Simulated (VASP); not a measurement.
**Nb3B5: single point with PBE**

Crystal: Nb3B5.

```
CELL_PARAMETERS angstrom
-2.80324 2.80324 2.80324
2.80324 -2.80324 2.80324
2.80324 2.80324 -2.80324
ATOMIC_POSITIONS crystal
Nb 0.00000 0.50000 0.50000
Nb 0.50000 0.00000 0.50000
Nb 0.50000 0.50000 0.00000
B 0.62193 0.62193 0.62193
B 0.00000 0.00000 0.37807
B 0.00000 0.37807 0.00000
B 0.37807 0.00000 0.00000
B 0.00000 0.00000 0.00000
```

The cell was generated, and may not be a known phase.

* Program: VASP 6.6.1
* Task: single point
* Functional: PBE
* Potentials or basis: VASP PAW PBE potentials, release 64 (Nb_sv, B)
* Cutoff: 500 eV
* k mesh: 4 × 4 × 4
* Occupations: gaussian, width 0.2 eV
* Spin: no spin polarisation

```
Pressure               : -0.8 GPa
Largest force          : 0.053 eV/Å
Band gap on the k mesh : zero (bands 27 and 28 overlap by 0.86 eV)
```

Forces in eV/Å, atoms in the order of the input:
```
Nb   0.000  0.000  0.000
Nb   0.000  0.000  0.000
Nb   0.000  0.000  0.000
B    0.031  0.031  0.031
B   -0.031 -0.031  0.031
B   -0.031  0.031 -0.031
B    0.031 -0.031 -0.031
B    0.000  0.000  0.000
```

Levels at points of the mesh, in eV from the Fermi level:
```csv
k point,band 23,band 24,band 25,band 26,band 27,band 28,band 29,band 30,band 31,band 32
"(0.00, 0.00, 0.00)",-1.14,-1.14,-1.14,-0.39,-0.39,1.78,1.78,1.78,1.83,1.83
"(0.50, 0.00, 0.00)",-2.33,-2.21,-1.69,-1.30,-0.16,0.03,1.07,1.60,1.83,2.71
"(0.50, 0.50, 0.50)",-1.11,-0.80,-0.80,-0.80,-0.36,-0.36,-0.23,-0.23,-0.23,2.65
```

It took 32 s on 1 thread of Intel Xeon 8481C (shared host), peak memory 0.2 GiB.

Caveat: the k points lie up to 0.40 Å⁻¹ apart, too coarse for converged energies and pressures of a metal.
